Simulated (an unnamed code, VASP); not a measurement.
# TiTe: VASP beside the unnamed code

INCAR

```
SYSTEM = TiTe
PREC = Accurate
ENCUT = 500
EDIFF = 1E-6
ISMEAR = -1
SIGMA = 0.05
LREAL = .FALSE.
LASPH = .TRUE.
NELM = 120
ALGO = Normal
ISIF = 2
LWAVE = .FALSE.
LCHARG = .FALSE.
GGA = PE
NBANDS = 16
GGA_COMPAT = .FALSE.
```

KPOINTS

```
regular mesh
0
G
  7 7 7
  0 0 0
```

Contents of POSCAR:

```
TiTe
1.0
    3.5820182782      0.0000000000      0.0000000000
    0.0000000000      3.5820182782      0.0000000000
    0.0000000000      0.0000000000      3.5820182782
Ti Te
1 1
Direct
    0.0000000000      0.0000000000      0.0000000000
    0.5000000000      0.5000000000      0.5000000000
```

File input.yaml:

```yaml
crystal:
  lattice:
    - [3.5820182782, 0.0, 0.0]
    - [0.0, 3.5820182782, 0.0]
    - [0.0, 0.0, 3.5820182782]
  atoms:
    - { symbol: Ti, position: [0.0, 0.0, 0.0] }
    - { symbol: Te, position: [0.5, 0.5, 0.5] }
kpoints:
  mp_grid: { grid: [7, 7, 7] }
scf:
  occupations: { method: fermi_dirac, width: 0.05 }
hamiltonian:
  xc: pbe
  pseudopotentials: { kind: all_electron, lapw: { basis_error: 0.0005 } }
output:
  forces: true
  stress: true
  eigenvalues: true
```

Change from the starting cell: volume scaled by 0.96.

Alike in both runs: task single point; functional PBE; k mesh 7 × 7 × 7; occupations fermi-dirac, width 0.05 eV; no spin polarisation.

|  | VASP | unnamed code |
| --- | --- | --- |
| version | VASP 6.6.1 | unnamed code |
| potentials or method | VASP PAW PBE potentials, release 64 (Ti_sv, Te), cutoff 500 eV | all-electron LAPW, scalar-relativistic |

```tsv
	VASP	unnamed code	unnamed code less VASP
gap on the k mesh at the Fermi level (eV)	none	none	-
pressure (GPa)	-9.3	-9.3	-0.01
```

A gap of «none» marks a metal or a gap that the smearing closes. The unnamed code ran all-electron here, and VASP with PAW potentials.

Spin-orbit coupling is off throughout.

Run times:

- unnamed code: 10 s of wall time on 1 thread of an Arm Neoverse N1, started by `dft run input.yaml --threads 1 --pin off --max-ram 3072MiB --backend cpu --events-out ev --progress --plain --runs-dir out`.

Each time is that of a single run on a host shared with other jobs, which can slow it. A run may also have computed things that aren't shown. The unnamed code was a development build.
